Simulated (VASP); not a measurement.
Input of a VASP 6.6.1 run:

INCAR

```
ALGO = Normal ; EDIFF = 1E-6
ENCUT = 500 ; GGA = PE
GGA_COMPAT = False ; ISIF = 2
ISMEAR = 0 ; LASPH = True
LCHARG = True ; LELF = True
LREAL = False ; LVHAR = True
LWAVE = False ; NBANDS = 23
NELM = 120 ; PREC = Accurate
SIGMA = 0.1
```

Contents of KPOINTS:

```
k-points
0
Gamma
  4 4 4
```

The input POSCAR:

```
Sr2Hg
1.0
    0.0000000000      3.3498083100      3.3498083100
    3.3498083100      0.0000000000      3.3498083100
    3.3498083100      3.3498083100      0.0000000000
Sr Hg
2 1
Direct
    0.2500000000      0.2500000000      0.2500000000
    0.7500000000      0.7500000000      0.7500000000
    0.0000000000      0.0000000000      0.0000000000
```

Potentials or basis: VASP PAW PBE potentials, release 64 (Sr_sv, Hg).

The run is started by

```console
$ cat potpaw_PBE.64/Sr_sv/POTCAR potpaw_PBE.64/Hg/POTCAR > POTCAR
$ mpirun -np 1 vasp_std > vasp.out
```

Problem. What does it give for the pressure?

Solution. 30.1 GPa.

Problem. Estimate the band gap on the k mesh.

Solution. Zero (bands 16 and 17 overlap by 1.56 eV).

Caveat: the k points lie up to 0.41 Å⁻¹ apart, too coarse for converged energies and pressures of a metal; spin-orbit coupling is left out, which moves the levels of the heavy elements.

Timing: the PBE single point behind this (3 atoms in its input) needed 26 s of wall time on one MPI rank of Intel Xeon 8481C. The host was shared with other jobs, which can slow a run.
